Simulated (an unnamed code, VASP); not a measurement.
## WS2: VASP beside the unnamed code

```xyz
12
Lattice="6.2615 0.0000 0.0000 -3.1307 5.4226 0.0000 0.0000 0.0000 33.6130" Properties=species:S:1:pos:R:3 pbc="T T T"
S     0.4670    2.6760   18.7985
S    -1.0436    5.4226   18.8861
S     3.7105    2.6815   18.7985
S     2.0840    5.4877   18.7985
S     0.5522    2.7245   22.0069
S    -1.0436    5.4226   22.0645
S     3.6258    2.7310   22.0069
S     2.0834    5.3896   22.0069
W    -1.0392    3.6414   20.4810
W     0.5424    0.8868   20.4810
W     2.0872    3.6151   20.3900
W     3.6276    0.8944   20.4810
```

Alike in both runs: task single point; functional PBEsol; dispersion D4; k mesh 6 × 6 × 1; occupations gaussian, width 0.04 eV; no spin polarisation.

|  | VASP | unnamed code |
| --- | --- | --- |
| version | VASP 6.6.1 | unnamed code |
| potentials or method | VASP PAW PBE potentials, release 64 (S, W_sv), cutoff 400 eV | scalar-relativistic, plane waves, PAW |
| valence electrons in the cell | 104 | 104 |

```csv
,VASP,unnamed code,unnamed code less VASP
gap on the k mesh at the Fermi level (eV),1.78,1.78,0.000
least direct gap on the mesh (eV),1.78,1.78,0.000
rms of the force components (eV/Å),0.651,0.654,+0.0029
```

VASP's potentials were made for PBE, not for PBEsol, and the unnamed code warns of the same on its side.

Neither program's run includes spin-orbit coupling.

How long it took:

|  | VASP | unnamed code |
| --- | --- | --- |
| wall time | not given | 16 s |
| run on | 1 core | 4 threads |
| processor | Intel Xeon 8259CL | Intel Xeon 6975P-C (Granite Rapids) |
| launch command | `mpirun -np 1 vasp_std > vasp.out` | `dft run input.yaml --threads 4 --pin off --max-ram 12288MiB --backend cpu --events-out ev --progress --plain --runs-dir out` |

Each time is that of a single run on a shared host, so it is rough. A run may also have computed things that aren't shown. The unnamed code was a development build.
